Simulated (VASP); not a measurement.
# Al2B2N (I4/mmm) in VASP: notebook, part 2 of 2

VASP 6.6.1. Earlier steps stand in the parts before.

**3. Single point, PBE**

This run uses another cell than the first one, of 15.13 Å³/atom.

Input file INCAR:

```
SYSTEM = Al2B2N
  PREC = Accurate
  ENCUT = 520
  EDIFF = 1E-6
  ISMEAR = 0
  SIGMA = 0.1
  LREAL = .False.
  LASPH = .True.
  NELM = 100
  ALGO = Normal
  ISIF = 2
  LWAVE = .False.
  LCHARG = .True.
  GGA = PE
  LELF = .True.
  LVHAR = .True.
  NBANDS = 16
```

Input file KPOINTS:

```
Automatic mesh
0
Gamma
  6 6 6
  0 0 0
```

Input file POSCAR:

```
Al2B2N
1.0
   -1.9312647984      1.9312647984      5.0713618631
    1.9312647984     -1.9312647984      5.0713618631
    1.9312647984      1.9312647984     -5.0713618631
Al B N
2 2 1
Direct
    0.7500000000      0.2500000000      0.5000000000
    0.2500000000      0.7500000000      0.5000000000
    0.3659465486      0.3659465486      0.0000000000
    0.6340534514      0.6340534514      0.0000000000
    0.5000000000      0.5000000000      0.0000000000
```

Potentials or basis: VASP PAW PBE potentials, release 64 (Al, B, N).

Run with:

```bash
> cat potpaw_PBE.64/Al/POTCAR potpaw_PBE.64/B/POTCAR potpaw_PBE.64/N/POTCAR > POTCAR
> mpirun -np 1 vasp_std > vasp.out
```

OUTCAR:

```text
SYSTEM = Al2B2N
   PREC = Accurate
   ENCUT = 520
   EDIFF = 1E-6
   ISMEAR = 0
   LREAL = .False.
   LASPH = .True.
   NELM = 100
   ISIF = 2
   GGA = PE

 ion  position               nearest neighbor table
   1  0.750  0.250  0.500-   3 2.26   4 2.26   3 2.26   4 2.26   2 2.73   2 2.73   2 2.73   2 2.73

   2  0.250  0.750  0.500-   3 2.26   4 2.26   3 2.26   4 2.26   1 2.73   1 2.73   1 2.73   1 2.73

   3  0.366  0.366  0.000-   5 1.36   2 2.26   1 2.26   2 2.26   1 2.26
   4  0.634  0.634  0.000-   5 1.36   1 2.26   2 2.26   1 2.26   2 2.26
   5  0.500  0.500  0.000-   3 1.36   4 1.36

  LATTYP: Found a body centered tetragonal cell.
 ALAT       =     3.8625295968
 C/A-ratio  =     2.6259277688

  Lattice vectors:

 A1 = (  -1.9312647984,   1.9312647984,   5.0713618631)
 A2 = (   1.9312647984,  -1.9312647984,   5.0713618631)
 A3 = (   1.9312647984,   1.9312647984,  -5.0713618631)

Analysis of symmetry for initial positions (statically):
=====================================================================
 Subroutine PRICEL returns:
 Original cell was already a primitive cell.

 Routine SETGRP: Setting up the symmetry group for a
 body centered tetragonal supercell.

 Subroutine GETGRP returns: Found 16 space group operations
 (whereof 16 operations were pure point group operations)
 out of a pool of 16 trial point group operations.

The static configuration has the point symmetry D_4h.

Analysis of symmetry for dynamics (positions and initial velocities):
=====================================================================
 Subroutine PRICEL returns:
 Original cell was already a primitive cell.

 Routine SETGRP: Setting up the symmetry group for a
 body centered tetragonal supercell.

 Subroutine GETGRP returns: Found 16 space group operations
 (whereof 16 operations were pure point group operations)
 out of a pool of 16 trial point group operations.

The dynamic configuration has the point symmetry D_4h.

 Subroutine INISYM returns: Found 16 space group operations
 (whereof 16 operations are pure point group operations),
 and found     1 'primitive' translations

----------------------------------------------------------------------------------------

                                     Primitive cell

  volume of cell :      75.6603

  direct lattice vectors                    reciprocal lattice vectors
    -1.931264798  1.931264798  5.071361863     0.000000000  0.258897693  0.098592846
     1.931264798 -1.931264798  5.071361863     0.258897693  0.000000000  0.098592846
     1.931264798  1.931264798 -5.071361863     0.258897693  0.258897693  0.000000000

  length of vectors
     5.760058905  5.760058905  5.760058905     0.277035313  0.277035313  0.366136628

  position of ions in fractional coordinates (direct lattice)
     0.750000000  0.250000000  0.500000000
     0.250000000  0.750000000  0.500000000
     0.365946549  0.365946549  0.000000000
     0.634053451  0.634053451  0.000000000
     0.500000000  0.500000000  0.000000000

  ion indices of the primitive-cell ions
   primitive index   ion index
                 1           1
                 2           2
                 3           3
[... 23 lines left out ...]

 Subroutine IBZKPT returns following result:
 ===========================================

 Found     30 irreducible k-points:

 Following reciprocal coordinates:
            Coordinates               Weight
  0.000000  0.000000  0.000000      1.000000
  0.166667  0.000000  0.000000      8.000000
  0.333333  0.000000  0.000000      8.000000
  0.500000 -0.000000  0.000000      4.000000
  0.166667  0.166667  0.000000      8.000000
  0.333333  0.166667  0.000000     16.000000
[... 16 lines left out ...]
 -0.333333 -0.333333  0.166667      8.000000
 -0.166667 -0.333333  0.166667      8.000000
 [... further k-points ...]
   k-points           NKPTS =     30   k-points in BZ     NKDIM =     30   number of bands    NBANDS=     16
   number of dos      NEDOS =    301   number of ions     NIONS =      5
   total plane-waves  NPLWV = 110592
   dimension x,y,z NGX =    48 NGY =   48 NGZ =   48
   dimension x,y,z NGXF=    96 NGYF=   96 NGZF=   96
   ions per type =               2   2   1
   NGX,Y,Z   is equivalent  to a cutoff of  13.85, 13.85, 13.85 a.u.
   NGXF,Y,Z  is equivalent  to a cutoff of  27.71, 27.71, 27.71 a.u.
 SYSTEM =  Al2B2N
   PREC   = accura    normal or accurate (medium, high low for compatibility)
   ISTART =      0    job   : 0-new  1-cont  2-samecut
   ICHARG =      2    charge: 1-file 2-atom 10-const
   ISPIN  =      1    spin polarized calculation?
   LNONCOLLINEAR =      F non collinear calculations
   LSORBIT =      F    spin-orbit coupling
   LASPH  =      T    aspherical Exc in radial PAW
   ENCUT  =  520.0 eV  38.22 Ry    6.18 a.u.  10.71 10.71 10.71*2*pi/ulx,y,z
   NELM   =    100;   NELMIN=  2; NELMDL= -5     # of ELM steps
   EDIFF  = 0.1E-05   stopping-criterion for ELM
   LREAL  =      F    real-space projection
   EDIFFG = 0.1E-04   stopping-criterion for IOM
   NSW    =      0    number of steps for IOM
   IBRION =     -1    ionic relax: 0-MD 1-quasi-New 2-CG
   NFREE  =      0    steps in history (QN), initial steepest desc. (CG)
   ISIF   =      2    stress and relaxation
   ISYM   =      2    0-nonsym 1-usesym 2-fastsym
   POTIM  = 0.5000    time-step for ionic-motion
   TEBEG  =    0.0;   TEEND  =   0.0 temperature during run
   PSTRESS=    0.0 pullay stress
   NELECT =      17.0000    total number of electrons
   NUPDOWN=      -1.0000    fix difference up-down
   EMIN   =  10.00;   EMAX   =-10.00  energy-range for DOS
   EFERMI =   0.00;   METHOD = LEGACY
   ISMEAR =     0;   SIGMA  =   0.10  broadening in eV -4-tet -1-fermi 0-gaus
   EFERMI_NEDOS =   21; number of points for ismear=-14 and -15
   IALGO  =     38    algorithm
   IMIX   =      4    mixing-type and parameters
     AMIX     =   0.40;   BMIX     =  1.00
     AMIX_MAG =   1.60;   BMIX_MAG =  1.00
  volume/ion in A,a.u.               =      15.13       102.12
  Fermi-wavevector in a.u.,A,eV,Ry     =   0.995257  1.880762 13.477056  0.990536
  Thomas-Fermi vector in A             =   2.127264
   LORBIT       =      0    0 simple, 1 ext, 2 COOP (PROOUT), +10 PAW based schemes
   GGA     = PE    functional components
   LHFCALC =     F    Hartree Fock is set to
   AEXX    =    0.0000 exact exchange contribution
   IVDW    =     0    specifies the selected vdW correction
   LEPSILON=     F    determine dielectric tensor
   LRPA    =     F    only Hartree local field effects (RPA)
 non-spin polarized calculation
 Gauss-broadening in eV      SIGMA  =   0.10
  energy-cutoff  :      520.00
  volume of cell :       75.66
 maximum number of plane-waves:      2051
 NGX is ok and might be reduce to    48

 number of electron      17.0000000 magnetization

 Free energy of the ion-electron system (eV)
  ---------------------------------------------------
  ext. energy  EPLUGINS =         0.00000000
  ---------------------------------------------------
  free energy    TOTEN  =       -28.79184412 eV

  energy without entropy =      -28.78169308  energy(sigma->0) =      -28.78676860

 E-fermi :   4.1495     XC(G=0):  -8.8878

 val. band max:        4.1082814578   @ k =   0.5000   0.1667   0.0000
 cond. band min:       4.1685310318   @ k =  -0.1667   0.3333   0.1667
 fundamental gap:      0.0602495740
 Fermi energy:         4.1494772946

 k-point     1 :       0.0000    0.0000    0.0000
  band No.  band energies     occupation
      1     -12.6097      2.00000
      2      -6.0333      2.00000
      3      -5.5218      2.00000
      4       0.0276      2.00000
      5       0.0276      2.00000
      6       0.4924      2.00000
[... 433 lines left out ...]
      3      -4.3715      2.00000
      4      -1.0138      2.00000
      5      -0.2767      2.00000
      6      -0.1751      2.00000
[... 8 lines left out ...]
     15      10.3481      0.00000
     16      11.0458      0.00000

 [... further k-points ...]
[... 5 lines left out ...]
  --------------------------------------------------------------------------------------
  -------------------------------------------------------------------------------------
  Total       -0.0568729     -0.0568729     -0.0786800      0.0000000      0.0000000      0.0000000
  in kB       -1.2043368     -1.2043368     -1.6661225      0.0000000      0.0000000      0.0000000
  external PRESSURE =      -1.3582654 kB  Pullay stress =       0.0000000 kB

 VOLUME and BASIS-vectors are now :
 -----------------------------------------------------------------------------
  energy-cutoff  :      520.00
  volume of cell :       75.66
      direct lattice vectors                 reciprocal lattice vectors
    -1.931264798  1.931264798  5.071361863     0.000000000  0.258897693  0.098592846
     1.931264798 -1.931264798  5.071361863     0.258897693  0.000000000  0.098592846
     1.931264798  1.931264798 -5.071361863     0.258897693  0.258897693  0.000000000

 POSITION                                       TOTAL-FORCE (eV/Angst)
 -----------------------------------------------------------------------------------
      0.00000      1.93126      2.53568         0.000000      0.000000     -0.000000
      1.93126      0.00000      2.53568         0.000000      0.000000     -0.000000
      0.00000      0.00000      3.71169         0.000000      0.000000      0.000914
      0.00000      0.00000      6.43103        -0.000000     -0.000000     -0.000914
      0.00000      0.00000      5.07136         0.000000      0.000000     -0.000000
 -----------------------------------------------------------------------------------
    total drift:                                0.000000     -0.000000     -0.000000

  FREE ENERGIE OF THE ION-ELECTRON SYSTEM (eV)
  ---------------------------------------------------
  free  energy   TOTEN  =       -28.7918441195 eV

  energy  without entropy=      -28.7816930755  energy(sigma->0) =      -28.78676860
```

OSZICAR:

```text
N       E                     dE             d eps       ncg     rms          rms(c)
DAV:   1     0.455037412513E+02    0.45504E+02   -0.67632E+03   960   0.861E+02
DAV:   2    -0.274723261713E+02   -0.72976E+02   -0.66910E+02  1312   0.168E+02
DAV:   3    -0.321028429218E+02   -0.46305E+01   -0.45945E+01  1272   0.443E+01
DAV:   4    -0.321657055260E+02   -0.62863E-01   -0.62828E-01  1224   0.580E+00
DAV:   5    -0.321671513291E+02   -0.14458E-02   -0.14457E-02  1288   0.859E-01    0.905E+00
DAV:   6    -0.291807467837E+02    0.29864E+01   -0.65837E+00  1192   0.186E+01    0.466E+00
DAV:   7    -0.288533689790E+02    0.32738E+00   -0.11544E+00  1232   0.786E+00    0.245E+00
DAV:   8    -0.287890855820E+02    0.64283E-01   -0.20844E-01  1328   0.273E+00    0.946E-01
DAV:   9    -0.287898719452E+02   -0.78636E-03   -0.40243E-02  1088   0.129E+00    0.311E-01
DAV:  10    -0.287902169156E+02   -0.34497E-03   -0.36888E-03  1240   0.551E-01    0.109E-01
DAV:  11    -0.287917233526E+02   -0.15064E-02   -0.27181E-03  1096   0.319E-01    0.559E-02
DAV:  12    -0.287918500337E+02   -0.12668E-03   -0.15169E-04  1176   0.742E-02    0.345E-02
DAV:  13    -0.287918421278E+02    0.79059E-05   -0.60825E-05  1152   0.517E-02    0.562E-03
DAV:  14    -0.287918433673E+02   -0.12395E-05   -0.36185E-06  1232   0.152E-02    0.459E-03
DAV:  15    -0.287918441195E+02   -0.75219E-06   -0.80638E-07   928   0.555E-03
   1 F= -.28791844E+02 E0= -.28786769E+02  d E =-.101510E-01
```

stdout:

```text
POSCAR found type information on POSCAR AlB N
 POSCAR found :  3 types and       5 ions
 scaLAPACK will be used
 LDA part: xc-table for (Slater+PW92), standard interpolation
 POSCAR, INCAR and KPOINTS ok, starting setup
 FFT: planning ... GRIDC
 FFT: planning ... GRID_SOFT
 FFT: planning ... GRID
 WAVECAR not read
 entering main loop
```

Run time: 56 s. Hardware: 1 thread of AMD EPYC 9R45 (Zen 5), shared host; peak memory 0.28 GiB.

What came out:

```yaml
Free_energy: -28.7918 eV
Pressure: -0.1 GPa
Band_gap_on_the_k_mesh: zero (an odd number of electrons rules out a gap without spin polarisation)
```

Caveat: an odd number of electrons without spin polarisation forces a metal; a magnetic or distorted state may lie lower.

The gap in the log of VASP goes by the Fermi energy; the results here count the filled bands.